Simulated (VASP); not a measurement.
Input of a VASP 6.6.1 run:

Contents of INCAR:

```
SYSTEM = Si8Ge7
PREC     = Accurate       ! precision mode
ENCUT    = 410            ! plane-wave cutoff, eV
EDIFF    = 1E-6           ! SCF threshold, eV
ISMEAR   = 0              ! smearing method
SIGMA    = 0.05           ! smearing width, eV
LREAL    = .FALSE.        ! projectors in reciprocal space
LASPH    = .TRUE.         ! aspherical terms in the spheres
NELM     = 120            ! most SCF steps
ALGO     = Normal         ! electronic algorithm
ISIF     = 2              ! what is computed and relaxed
LWAVE    = .FALSE.        ! write WAVECAR
LCHARG   = .FALSE.        ! write CHGCAR
GGA      = PE             ! functional
NBANDS   = 78             ! bands
GGA_COMPAT= .FALSE.
```

The input KPOINTS:

```
Automatic mesh
0
G
  4 4 4
  0 0 0
```

Contents of POSCAR:

```
Si8Ge7
1.0
    3.9429690315      0.0000000000     -6.5099937942
    3.9429690315      0.0000000000      6.5099937942
   -3.9429690315     -6.8294226952      0.0000000000
Si Ge
8 7
Direct
    0.7106185191      0.5707233013      0.3300010997
    0.2592777945      0.1193825766      0.3300010997
    0.7292731282      0.5950845210      0.8243575264
    0.2248543019      0.1034584873      0.8283129120
    0.6439114986     -0.0273932888      0.1165183406
    0.1588638092      0.5655113550      0.2243750414
    0.6584084270      0.0366634411      0.6525676033
    0.1159041464      0.4941591921      0.6525676033
    0.6726947204      1.2253831121      0.3980777177
    0.9420780919      0.4337120159      0.8757899850
    0.3975091567      0.8982445035      0.7957537910
    0.8542784345      0.8117518194      0.1660301391
    0.3076238865      0.3470038011      0.1546275647
    0.8292398321      0.8298611845      0.6588430971
    0.3289819086      0.3296032610      0.6588430971
```

Potentials or basis: VASP PAW PBE potentials, release 64 (Si, Ge_d).

Run with:

```console
$ cat potpaw_PBE.64/Si/POTCAR potpaw_PBE.64/Ge_d/POTCAR > POTCAR
$ mpirun -np 1 vasp_std > vasp.out
```

Problem. Estimate the largest force.

Solution. 0.015 eV/Å.

Problem. Predict the band gap on the k mesh.

Solution. Zero (bands 65 and 66 overlap by 0.45 eV).

Stress tensor (GPa, compression positive):
```
-5.16  0.00  0.00
 0.00 -1.55 -0.88
 0.00 -0.88 -2.49
```

Time and hardware: the PBE single point behind this (15 atoms in its input) needed 17 min (wall time) on one MPI rank of virtual AMD Turin. The host was shared with other jobs.
